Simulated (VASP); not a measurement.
# In30GaO48 (a cell with a defect) in VASP: single point with PBE

Aim: the single point of In30GaO48 (a cell with a defect) with PBE.

All numbers are computed with VASP 6.6.1; they aren't measurements. Logs are shortened: lines on timing, memory, paths and dates and some standing lists are left out, and cuts for length are marked.

## 1. The cell of the first run

The cell holds a defect, 79 atoms: a = 10.289 Å, b = 10.289 Å, c = 10.289 Å, α = 90.00°, β = 90.00°, γ = 90.00°.

## 2. Single point, PBE

Contents of INCAR:

```
SYSTEM = In30GaO48
ALGO = Normal ; EDIFF = 1E-6
ENCUT = 520 ; GGA = PE
GGA_COMPAT = .False. ; ISIF = 2
ISMEAR = -1 ; LASPH = .True.
LCHARG = .True. ; LELF = .True.
LREAL = Auto ; LVHAR = .True.
LWAVE = .False. ; NBANDS = 390
NELECT = 694.0 ; NELM = 120
PREC = Accurate ; SIGMA = 0.01
```

Contents of KPOINTS:

```
k-points
0
Gamma
  1 1 1
  0 0 0
```

Contents of POSCAR:

```
In30GaO48
1.0
   10.2885650300      0.0000000000      0.0000000000
    0.0000000000     10.2885650300      0.0000000000
    0.0000000000      0.0000000000     10.2885650300
In Ga O
30 1 48
Direct
   -0.0042105969      0.7476464383      0.5417336610
    0.4980807319      0.2492396163      0.0358772092
    0.0065008094      0.2542714161      0.4640056204
    0.4970150828      0.7478876770      0.9644373118
    0.7500597000      0.2519503927      0.7504389560
    0.2526216234      0.2503197475      0.7479473549
    0.7518532446      0.7496712105      0.2500871591
    0.0413147994      0.4977066272      0.2499252318
    0.5337543170     -0.0016923643      0.7508093672
    0.4630875138     -0.0077937982      0.2467334359
    0.9665551971      0.5017935917      0.7524589656
    0.0093301641      0.7478876770      0.0412218807
    0.4970746635      0.2499901582      0.5348133568
    0.0026344782      0.2470711895      0.9633059587
    0.5128673420      0.7441923123      0.4721517516
    0.2488395605      0.0322224721      0.5007279426
    0.7510412752      0.5363600253      0.0008101227
    0.0377477324     -0.0015018615      0.7520881656
    0.5370939469      0.4987947284      0.2477467939
    0.2501018356      0.7465736940      0.7440029759
    0.7508300698      0.2496571672      0.2502101112
    0.2500267037      0.2485091937      0.2517386042
    0.7504540213      0.7500977034      0.7550552460
    0.4584243756      0.5029161972      0.7383241470
    0.9671383688     -0.0015682459      0.2497021686
    0.2496598887      0.4645328076     -0.0007226469
    0.7526051473      0.9688145986      0.5016609202
    0.2506167762      0.9596576365      0.0041743431
    0.7520602705      0.4620738642      0.5004699863
    0.7490360393      0.0345273611      0.0017714812
    0.2565865106      0.7148091088      0.3483422605
    0.3923447039      0.1439541856      0.3824507099
    0.8878050509      0.6576191121      0.8890297115
    0.1518868759      0.3768023032      0.3800587340
    0.6549916320      0.8841769453      0.8904116340
    0.3439673064      0.6150142397      0.8874736150
    0.8473582054      0.1188380495      0.3898671961
    0.1099514847      0.1546198129      0.6178861660
    0.6127197507      0.6539588349      0.1162323411
    0.3434071700      0.1190316625      0.1114773534
    0.8374469107      0.6164429132      0.6134388986
    0.3979611334      0.6655822245      0.6202259481
    0.8883807386      0.1553160227      0.1165199419
    0.1188902433      0.1040221835      0.3476597552
    0.6148934260      0.6096391462      0.8444282536
    0.4019774369      0.6202089389      0.3385712186
    0.8829724042      0.1105776167      0.8452730750
    0.3820032229      0.8874127707      0.8409865686
    0.8806450631      0.3907655721      0.3438973258
    0.4003903351      0.8536506281      0.1098417512
    0.8924409743      0.3443884536      0.6175890400
    0.1167538910      0.3865970608      0.8427321959
    0.6159979532      0.8895707004      0.3479220853
    0.1114273950      0.8974757873      0.1479840965
    0.6212293922      0.3916828040      0.6545837034
    0.0935495861      0.6655772676      0.3770126338
    0.6102890910      0.1553372113      0.8830703770
    0.1117704944      0.8437434156      0.8817423007
    0.6090326476      0.3427296216      0.3819229395
    0.3388933238      0.8696085386      0.3980637716
    0.8454553161      0.3835504746      0.8900971101
    0.3513793216      0.3723078961      0.6146023261
    0.8404980651      0.8826539924      0.1129023335
    0.1519878618      0.6081461294      0.1081463738
    0.6552422986      0.1193214016      0.6109584749
    0.1023999943      0.6247259925      0.6697623993
    0.6165249460      0.1103809906      0.1564096641
    0.3899294011      0.3446154045      0.8861610899
    0.8865567719      0.8465384604      0.3875648342
    0.1523739215      0.8840734323      0.6076049461
    0.6569282480      0.3815620535      0.1088722282
    0.1587043475      0.1150232318      0.8878867921
    0.6628317924      0.6140638643      0.3883174173
    0.3827264530      0.1019749593      0.6535836611
    0.8836192388      0.6091897152      0.1585066523
    0.3847410196      0.3892090868      0.1573989177
    0.8822491741      0.8920996245      0.6597496327
    0.1123804920      0.3369077213      0.1122028190
    0.6179045359      0.8483860455      0.6190132425
```

Potentials or basis: VASP PAW PBE potentials, release 64 (In_d, Ga_d, O).

The run is started by

```bash
cat potpaw_PBE.64/In_d/POTCAR potpaw_PBE.64/Ga_d/POTCAR potpaw_PBE.64/O/POTCAR > POTCAR
mpirun -np 1 vasp_gam > vasp.out
```

OUTCAR:

```text
SYSTEM = In30GaO48
   EDIFF = 1E-6
   ENCUT = 520
   GGA = PE
   ISIF = 2
   ISMEAR = -1
   LASPH = .True.
   LREAL = Auto
   NELECT = 694.0
   NELM = 120
   PREC = Accurate

 ion  position               nearest neighbor table
   1  0.996  0.748  0.542-  66 2.13  56 2.14  69 2.19  41 2.24  70 2.24  77 2.25  20 3.34  23 3.34
                            11 3.35  31 3.36  18 3.40  27 3.41  29 3.89   7 3.91  16 3.94  25 3.97
   2  0.498  0.249  0.036-  68 2.14  57 2.18  40 2.22  76 2.24  67 2.25  71 2.26  22 3.38  19 3.39
                            26 3.40  21 3.41  30 3.42  10 3.44   6 3.89   5 3.92   9 3.92  28 3.93
   3  0.007  0.254  0.464-  34 2.14  38 2.17  51 2.18  44 2.27  49 2.28  37 2.28  22 3.32   8 3.35
                            29 3.40  16 3.40  21 3.43  25 3.46   6 3.87  11 3.93  27 3.95   5 3.96
   4  0.497  0.748  0.964-  50 2.10  39 2.19  36 2.23  45 2.24  48 2.25  35 2.28  28 3.37  23 3.38
                            20 3.41   9 3.41  17 3.42  24 3.45  10 3.86  26 3.89  19 3.90   7 3.94
   5  0.750  0.252  0.750-  55 2.19  61 2.20  65 2.21  57 2.22  51 2.22  47 2.22  29 3.36  14 3.40
                            11 3.40  30 3.42  13 3.42   9 3.43  27 3.88  17 3.90   2 3.92  18 3.94
   6  0.253  0.250  0.748-  62 2.12  52 2.21  38 2.22  72 2.22  68 2.23  74 2.25  13 3.34  24 3.35
                            16 3.39  14 3.39  26 3.40  18 3.41   3 3.87   9 3.88   2 3.89  11 3.92
   7  0.752  0.750  0.250-  63 2.17  73 2.19  75 2.19  69 2.22  39 2.22  53 2.24  15 3.36  17 3.38
                            25 3.38  19 3.40  12 3.41  27 3.43  10 3.88  30 3.89   1 3.91  29 3.92
   8  0.041  0.498  0.250-  34 2.15  64 2.17  75 2.20  49 2.21  56 2.23  78 2.30  31 3.30  22 3.34
                             3 3.35  12 3.37  26 3.37  21 3.93  14 3.94   7 3.95  29 3.95  17 3.96
   9  0.534  0.998  0.751-  74 2.13  48 2.14  79 2.23  35 2.24  57 2.25  65 2.28  23 3.39   4 3.41
[... 15 lines left out ...]
  17  0.751  0.536  0.001-  71 2.17  61 2.17  33 2.20  39 2.21  75 2.25  45 2.26  23 3.35   7 3.38
                            19 3.38  11 3.40   4 3.42  12 3.46   5 3.90  21 3.91   2 3.95   8 3.96
  18  0.038  0.998  0.752-  77 2.16  47 2.19  58 2.21  72 2.22  70 2.23  38 2.24  14 3.38  20 3.39
                            16 3.39   1 3.40   6 3.41  28 3.42  23 3.91  27 3.92  30 3.94   5 3.94
  19  0.537  0.499  0.248-  46 2.09  76 2.14  39 2.23  71 2.24  59 2.24  73 2.27  21 3.38  17 3.38
                             2 3.39   7 3.40  15 3.43  29 3.43   4 3.90  22 3.92  26 3.92  13 3.93
  20  0.250  0.747  0.744-  66 2.11  42 2.15  48 2.22  36 2.22  70 2.23  58 2.24  24 3.30   1 3.34
                            18 3.39   4 3.41  28 3.46  11 3.85  16 3.86  15 3.89   9 3.90  26 3.91
  21  0.751  0.250  0.250-  49 2.20  43 2.20  37 2.21  59 2.21  71 2.21  67 2.21  29 3.38  19 3.38
                            30 3.38   2 3.41  25 3.41   3 3.43  27 3.88  17 3.91  13 3.92  14 3.93
  22  0.250  0.249  0.252-  34 2.12  40 2.19  78 2.21  76 2.23  44 2.24  32 2.26   3 3.32   8 3.34
                             2 3.38  16 3.39  26 3.42  10 3.43  13 3.87  25 3.88  14 3.91  28 3.91
  23  0.750  0.750  0.755-  33 2.19  35 2.19  41 2.19  79 2.20  45 2.21  77 2.22   1 3.34  17 3.35
                             4 3.38  11 3.39   9 3.39  27 3.44  15 3.80  30 3.87  18 3.91  24 3.94
  24  0.458  0.503  0.738-  62 2.15  42 2.16  55 2.20  45 2.23  36 2.25  68 2.34  20 3.30   6 3.35
                            13 3.36   4 3.45  26 3.46  15 3.74  29 3.91  23 3.94   5 3.96
  25  0.967  0.998  0.250-  54 2.09  44 2.15  63 2.26  37 2.27  43 2.27  69 2.27  12 3.38   7 3.38
                            21 3.41  30 3.42  27 3.42   3 3.46  28 3.88  22 3.88  16 3.90  14 3.92
  26  0.250  0.465  0.999-  64 2.11  36 2.16  68 2.23  78 2.25  52 2.26  76 2.28   8 3.37   6 3.40
                             2 3.40  14 3.41  22 3.42  24 3.46  12 3.85  11 3.88   4 3.89  20 3.91
  27  0.753  0.969  0.502-  37 2.16  65 2.16  69 2.20  79 2.22  77 2.25  53 2.27  15 3.39   1 3.41
                            25 3.42   9 3.43   7 3.43  23 3.44   5 3.88  21 3.88  18 3.92  13 3.92
  28  0.251  0.960  0.004-  54 2.16  50 2.18  40 2.20  72 2.21  58 2.25  48 2.28  12 3.32  10 3.33
                             4 3.37  18 3.42  20 3.46  25 3.88  22 3.91  14 3.93   9 3.93   2 3.93
  29  0.752  0.462  0.500-  73 2.15  41 2.16  55 2.20  49 2.21  51 2.24  59 2.27   5 3.36  21 3.38
                             3 3.40  11 3.43  13 3.43  19 3.43  15 3.82   1 3.89  24 3.91   7 3.92
  30  0.749  0.035  0.002-  63 2.15  35 2.15  43 2.23  67 2.24  57 2.25  47 2.26  21 3.38   2 3.42
                            25 3.42   5 3.42   9 3.42  14 3.43  23 3.87   7 3.89  10 3.90  18 3.94
  31  0.257  0.715  0.348-  56 1.78  46 1.79  60 1.87  15 2.94   8 3.30   1 3.36
  32  0.392  0.144  0.382-  13 2.19  10 2.22  16 2.23  22 2.26
  33  0.888  0.658  0.889-  23 2.19  17 2.20  12 2.21  11 2.28
  34  0.152  0.377  0.380-  22 2.12   3 2.14   8 2.15
  35  0.655  0.884  0.890-  30 2.15  23 2.19   9 2.24   4 2.28
  36  0.344  0.615  0.887-  26 2.16  20 2.22   4 2.23  24 2.25
  37  0.847  0.119  0.390-  27 2.16  21 2.21  25 2.27   3 2.28
  38  0.110  0.155  0.618-   3 2.17   6 2.22  18 2.24  16 2.25
  39  0.613  0.654  0.116-   4 2.19  17 2.21   7 2.22  19 2.23
  40  0.343  0.119  0.111-  22 2.19  28 2.20   2 2.22  10 2.27
[... 304 lines left out ...]
   NELM   =    120;   NELMIN=  2; NELMDL= -5     # of ELM steps
   EDIFF  = 0.1E-05   stopping-criterion for ELM
   LREAL  =      T    real-space projection
   EDIFFG = 0.1E-04   stopping-criterion for IOM
   NSW    =      0    number of steps for IOM
   IBRION =     -1    ionic relax: 0-MD 1-quasi-New 2-CG
   NFREE  =      0    steps in history (QN), initial steepest desc. (CG)
   ISIF   =      2    stress and relaxation
   ISYM   =      2    0-nonsym 1-usesym 2-fastsym
   POTIM  = 0.5000    time-step for ionic-motion
   TEBEG  =    0.0;   TEEND  =   0.0 temperature during run
   PSTRESS=    0.0 pullay stress
   NELECT =     694.0000    total number of electrons
   NUPDOWN=      -1.0000    fix difference up-down
   EMIN   =  10.00;   EMAX   =-10.00  energy-range for DOS
   EFERMI =   0.00;   METHOD = LEGACY
   ISMEAR =    -1;   SIGMA  =   0.01  broadening in eV -4-tet -1-fermi 0-gaus
   EFERMI_NEDOS =   21; number of points for ismear=-14 and -15
   IALGO  =     38    algorithm
   IMIX   =      4    mixing-type and parameters
     AMIX     =   0.40;   BMIX     =  1.00
     AMIX_MAG =   1.60;   BMIX_MAG =  1.00
  volume/ion in A,a.u.               =      13.79        93.03
  Fermi-wavevector in a.u.,A,eV,Ry     =   1.408769  2.662188 27.002539  1.984631
  Thomas-Fermi vector in A             =   2.530893
   LORBIT       =      0    0 simple, 1 ext, 2 COOP (PROOUT), +10 PAW based schemes
   GGA     = PE    functional components
   LHFCALC =     F    Hartree Fock is set to
   AEXX    =    0.0000 exact exchange contribution
   IVDW    =     0    specifies the selected vdW correction
   LEPSILON=     F    determine dielectric tensor
   LRPA    =     F    only Hartree local field effects (RPA)
 non-spin polarized calculation
  energy-cutoff  :      520.00
  volume of cell :     1089.09
 maximum number of plane-waves:     14640
 NGX is ok and might be reduce to    80
   NGX = 39   NGY = 39   NGZ = 39

 number of electron     693.9999992 magnetization

 Free energy of the ion-electron system (eV)
  ---------------------------------------------------
  ext. energy  EPLUGINS =         0.00000000
  ---------------------------------------------------
  free energy    TOTEN  =      -418.94181679 eV

  energy without entropy =     -418.94181679  energy(sigma->0) =     -418.94181679

 E-fermi :   5.3080     XC(G=0): -10.6418

 val. band max:        4.9868816842   @ k =   0.0000   0.0000   0.0000
 cond. band min:       5.6600490087   @ k =   0.0000   0.0000   0.0000
 fundamental gap:      0.6731673245
 Fermi energy:         5.3080371712

 k-point     1 :       0.0000    0.0000    0.0000
  band No.  band energies     occupation
      1     -13.0447      2.00000
      2     -12.8382      2.00000
      3     -12.6310      2.00000
      4     -12.6185      2.00000
      5     -12.5848      2.00000
      6     -12.5091      2.00000
[... 351 lines left out ...]
    358       9.8321      0.00000
    359       9.8502      0.00000
 [bands above 359 left out]

------------------------ aborting loop because EDIFF is reached ----------------------------------------

  FORCE on cell =-STRESS in cart. coord.  units (eV):
  Direction    XX          YY          ZZ          XY          YZ          ZX
  --------------------------------------------------------------------------------------
  -------------------------------------------------------------------------------------
  Total       41.1039964     38.1650169     38.6695515     -1.3435274      1.5988356     -2.2858876
  in kB       60.4686413     56.1450691     56.8872967     -1.9764812      2.3520685     -3.3627999
  external PRESSURE =      57.8336690 kB  Pullay stress =       0.0000000 kB

 VOLUME and BASIS-vectors are now :
 -----------------------------------------------------------------------------
  energy-cutoff  :      520.00
  volume of cell :     1089.09
      direct lattice vectors                 reciprocal lattice vectors
    10.288565030  0.000000000  0.000000000     0.097195284  0.000000000  0.000000000
     0.000000000 10.288565030  0.000000000     0.000000000  0.097195284  0.000000000
     0.000000000  0.000000000 10.288565030     0.000000000  0.000000000  0.097195284

 POSITION                                       TOTAL-FORCE (eV/Angst)
 -----------------------------------------------------------------------------------
     10.24524      7.69221      5.57366         0.044763      0.000346     -0.024208
      5.12454      2.56432      0.36912         0.011594     -0.003632      0.011323
      0.06688      2.61609      4.77395        -0.016474     -0.015692      0.015239
      5.11357      7.69469      9.92268         0.005768     -0.020849      0.007547
      7.71704      2.59221      7.72094         0.004929     -0.013795      0.003137
      2.59911      2.57543      7.69530        -0.020016     -0.008764      0.017742
[... 71 lines left out ...]
      1.15623      3.46630      1.15441        -0.010847      0.010883      0.007537
      6.35735      8.72867      6.36876        -0.003355      0.011236     -0.003853
 -----------------------------------------------------------------------------------
    total drift:                               -0.055781      0.011974     -0.008839

  FREE ENERGIE OF THE ION-ELECTRON SYSTEM (eV)
  ---------------------------------------------------
  free  energy   TOTEN  =      -418.9418167941 eV

  energy  without entropy=     -418.9418167941  energy(sigma->0) =     -418.94181679
```

Run time: 19 min. Hardware: 1 thread of Intel Xeon 8259CL, shared host; peak memory 1 GiB.

What came out:

```yaml
Free_energy: -418.9418 eV
Largest_force: 0.735 eV/Å
```

Forces in eV/Å, atoms in the order of the input:
```
In   0.045  0.000 -0.024
In   0.012 -0.004  0.011
In  -0.016 -0.016  0.015
In   0.006 -0.021  0.008
In   0.005 -0.014  0.003
In  -0.020 -0.009  0.018
In  -0.030 -0.006  0.023
In  -0.034 -0.020  0.016
In   0.007 -0.002 -0.001
In  -0.006  0.007  0.025
In  -0.003  0.000 -0.002
In  -0.008 -0.009  0.006
In   0.009  0.000  0.007
In  -0.009  0.007  0.006
In  -0.093 -0.028  0.030
In  -0.008  0.012  0.005
In  -0.004  0.008 -0.007
In   0.006 -0.007 -0.016
In  -0.010  0.024  0.013
In   0.039 -0.009 -0.020
In   0.008 -0.001 -0.001
In   0.009  0.009 -0.010
In   0.004 -0.005 -0.018
In   0.030 -0.009  0.045
In  -0.009 -0.010  0.012
In   0.018 -0.006  0.025
In  -0.023 -0.017  0.001
In   0.006 -0.007 -0.003
In  -0.021  0.009  0.000
In   0.003 -0.001 -0.010
Ga  -0.127  0.191 -0.699
O    0.011  0.006 -0.002
O    0.028  0.006 -0.002
O    0.004  0.014  0.034
O    0.006 -0.008  0.010
O   -0.002  0.000  0.060
O   -0.001  0.002  0.003
O   -0.013  0.003  0.016
O   -0.009  0.011  0.018
O   -0.009 -0.001 -0.002
O    0.006  0.006 -0.017
O    0.191 -0.008  0.200
O    0.014  0.002  0.003
O   -0.007 -0.010 -0.004
O    0.020 -0.024  0.033
O   -0.057 -0.017 -0.013
O   -0.001 -0.010 -0.003
O   -0.015  0.014  0.023
O   -0.016  0.002 -0.002
O   -0.030 -0.055  0.056
O    0.013 -0.007  0.010
O    0.008  0.010  0.012
O   -0.019 -0.017  0.018
O    0.055 -0.047  0.075
O    0.012 -0.004  0.017
O   -0.058  0.015 -0.075
O    0.004  0.000  0.002
O    0.005 -0.015  0.008
O   -0.008 -0.008  0.004
O   -0.014  0.070 -0.082
O    0.004 -0.006  0.006
O   -0.019  0.014 -0.016
O    0.009 -0.012 -0.007
O    0.073  0.060  0.101
O   -0.003  0.006 -0.008
O    0.024 -0.015 -0.006
O    0.005 -0.006  0.008
O    0.010  0.001  0.002
O    0.010 -0.013  0.003
O    0.021 -0.002  0.009
O    0.006 -0.004 -0.004
O    0.013  0.000  0.018
O   -0.039 -0.005  0.013
O   -0.006 -0.018  0.000
O    0.000 -0.016 -0.001
O   -0.004 -0.008  0.011
O    0.005  0.002  0.010
O   -0.011  0.011  0.008
O   -0.003  0.011 -0.004
```

Caveat: the k points lie up to 0.61 Å⁻¹ apart; the cell carries a net charge on a neutralising background, which shifts energy and pressure; the cell is charged against a uniform background, so pressure and absolute levels hang on convention; spin-orbit coupling is left out, which moves the levels of the heavy elements.
